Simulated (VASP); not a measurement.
A run of VASP 6.6.1 is set up as follows.

Contents of INCAR:

```
PREC = Accurate
ENCUT = 500
EDIFF = 1E-7
ISMEAR = 0
SIGMA = 0.15
LREAL = F
LASPH = T
NELM = 120
ALGO = Normal
ISIF = 3
LWAVE = F
LCHARG = F
GGA = PE
IBRION = 2
NSW = 36
EDIFFG = -0.08
GGA_COMPAT = F
NELMIN = 4
```

File KPOINTS:

```
regular mesh
0
Gamma
  2 2 4
```

Contents of POSCAR:

```
In3B2H3
1.0
    6.7220012200      0.0000000000      0.0000000000
   -3.3610006100      5.8214238200      0.0000000000
    0.0000000000      0.0000000000      2.8379620800
In B H
3 2 3
Direct
    0.4189251100      0.0000000000      0.5000000000
    0.5810748900      0.5810748900      0.5000000000
    0.0000000000      0.4189251100      0.5000000000
    0.3333333300      0.6666666700      0.0000000000
    0.6666666700      0.3333333300      0.0000000000
    0.7632660300      0.0000000000      0.0000000000
    0.2367339700      0.2367339700      0.0000000000
    0.0000000000      0.7632660300      0.0000000000
```

Potentials or basis: VASP PAW PBE potentials, release 64 (In_d, B, H).

Launch:

```sh
$ cat potpaw_PBE.64/In_d/POTCAR potpaw_PBE.64/B/POTCAR potpaw_PBE.64/H/POTCAR > POTCAR
$ mpirun -np 1 vasp_std > vasp.out
```

Q: Estimate the space group after relaxing (to 0.1 Å).

A: P-62m (No. 189).

Q: Predict the relaxed cell.

A: a = 6.198 Å, b = 6.198 Å, c = 3.179 Å, α = 90.00°, β = 90.00°, γ = 120.00°.

Stress tensor (GPa, compression positive):
```
-0.97  0.00  0.00
 0.00 -0.97  0.00
 0.00  0.00 -0.13
```

Caveat: the k points lie up to 0.59 Å⁻¹ apart in the final cell, too coarse for converged energies and pressures of a metal.

Timing: the PBE cell relaxation behind this (8 atoms in its input) took 6.4 min (wall time) on one MPI rank of Intel Xeon 8481C. The host was shared with other jobs, which can slow a run.
